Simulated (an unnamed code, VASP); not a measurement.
SrTiO in VASP and in the unnamed code

```
CELL_PARAMETERS angstrom
3.45592 0.00000 0.00000
-1.72796 2.99292 0.00000
0.00000 0.00000 6.26088
ATOMIC_POSITIONS crystal
Sr 0.00000 0.00000 0.00000
Ti 0.33333 0.66667 0.50000
O 0.66667 0.33333 0.50000
```

Change from the starting cell: species swapped into the SrGaGe type (P-6m2, No. 187).

Alike in both runs: functional PBE; k mesh 12 × 12 × 10; occupations gaussian, width 0.1 eV; collinear spin.

The unnamed code relaxed the structure, and its values are those at the end. VASP's run is a single point on that final structure, the one shown.

```csv
,VASP,unnamed code
version,VASP 6.6.1,unnamed code
potentials or method,"VASP PAW PBE potentials, release 64 (Sr_sv, Ti_sv, O)","scalar-relativistic, plane waves, PAW"
plane-wave cutoff (eV),520,420
valence electrons in the cell,28,28
```

```tsv
	VASP	unnamed code	unnamed code less VASP
gap on the k mesh at the Fermi level (eV)	none	none	-
pressure (GPa)	0.2	0.0	-0.19
net moment per atom (μB)	0.00	0.00	0.000
```

A gap of «none» marks a metal or a gap that the smearing closes. The unnamed code's warnings: seeded moment not kept.

Time and hardware:

|  | VASP | unnamed code |
| --- | --- | --- |
| wall time | not given | 17 min |
| run on | 1 core | 1 thread |
| processor | Intel Xeon Platinum 8488C (Sapphire Rapids) | Arm Neoverse V2 |
| launch command | `mpirun -np 1 vasp_std > vasp.out` | `dft run input.yaml --threads 1 --pin off --max-ram 2560MiB --backend cpu --events-out ev --progress --plain --runs-dir out` |

Each run was timed once on a shared host, so it is rough. The unnamed code's time covers its whole relaxation, of 22 steps. The unnamed code was a development build. These times show the scale of the cost.
